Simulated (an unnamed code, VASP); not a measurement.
# Two plane-wave programs on TaN

```
CELL_PARAMETERS angstrom
0.27394 2.33264 2.33264
2.33264 0.27394 2.33264
2.33264 2.33264 0.27394
ATOMIC_POSITIONS crystal
Ta 0.50000 0.50000 0.50000
N 0.00000 0.00000 0.00000
```

Alike in both runs: task single point; functional PBEsol; k mesh 20 × 20 × 20; occupations gaussian, width 0.15 eV; no spin polarisation.

```csv
,VASP,unnamed code
version,VASP 6.6.1,unnamed code
potentials or method,"VASP PAW PBE potentials, release 64 (Ta_sv_GW, N)","scalar-relativistic, plane waves, PAW"
plane-wave cutoff (eV),700,520
valence electrons in the cell,18,18
```

```tsv
	VASP	unnamed code	unnamed code less VASP
gap on the k mesh at the Fermi level (eV)	none	none	-
pressure (GPa)	1.7	1.5	-0.22
traceless stress, the component that is largest in VASP (GPa)	-6.49	-6.58	-0.090
```

VASP's potentials were made for PBE, not for PBEsol, and the unnamed code warns of the same on its side. A gap of «none» marks a metal or a gap that the smearing closes.

Neither program's run includes spin-orbit coupling.

Run times:

- unnamed code: 6.1 s of wall time on 1 thread of an AMD EPYC 9R45 (Zen 5), started by `dft run input.yaml --threads 1 --pin off --max-ram 2048MiB --backend cpu --events-out ev --progress --plain --runs-dir out`.

Each run was timed once on a shared host, so it is rough. A time includes anything else that the run computed. The unnamed code was a development build. These times show the scale of the cost.
